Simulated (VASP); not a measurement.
Input of a VASP 6.6.1 run:

INCAR

```
SYSTEM = Ga
ALGO = Normal ; EDIFF = 1E-6
ENCUT = 500 ; GGA_COMPAT = .FALSE.
ISIF = 2 ; ISMEAR = -1
LASPH = .TRUE. ; LCHARG = .FALSE.
LREAL = .FALSE. ; LWAVE = .FALSE.
NBANDS = 26 ; NELM = 120
PREC = Accurate ; SIGMA = 0.1
```

File KPOINTS:

```
k-points
0
G
  6 6 6
  0 0 0
```

File POSCAR:

```
Ga
1.0
    0.0000000000      3.3092200000      3.3092200000
    3.3092200000      0.0000000000      3.3092200000
    3.3092200000      3.3092200000      0.0000000000
Ga
3
Direct
    0.2500000000      0.2500000000      0.2500000000
    0.7500000000      0.7500000000      0.7500000000
    0.5000000000      0.5000000000      0.5000000000
```

Potentials or basis: VASP PAW LDA potentials, release 64 (Ga_d).

Launch:

```sh
$ cat potpaw_LDA.64/Ga_d/POTCAR > POTCAR
$ mpirun -np 1 vasp_std > vasp.out
```

Problem. Predict the pressure.

Solution. -8.3 GPa.

The LDA single point behind this (3 atoms in its input) took 33 s of wall time on one MPI rank of Intel Xeon Platinum 8259CL (Skylake/Cascade Lake). The host was shared with other jobs, which can slow a run.
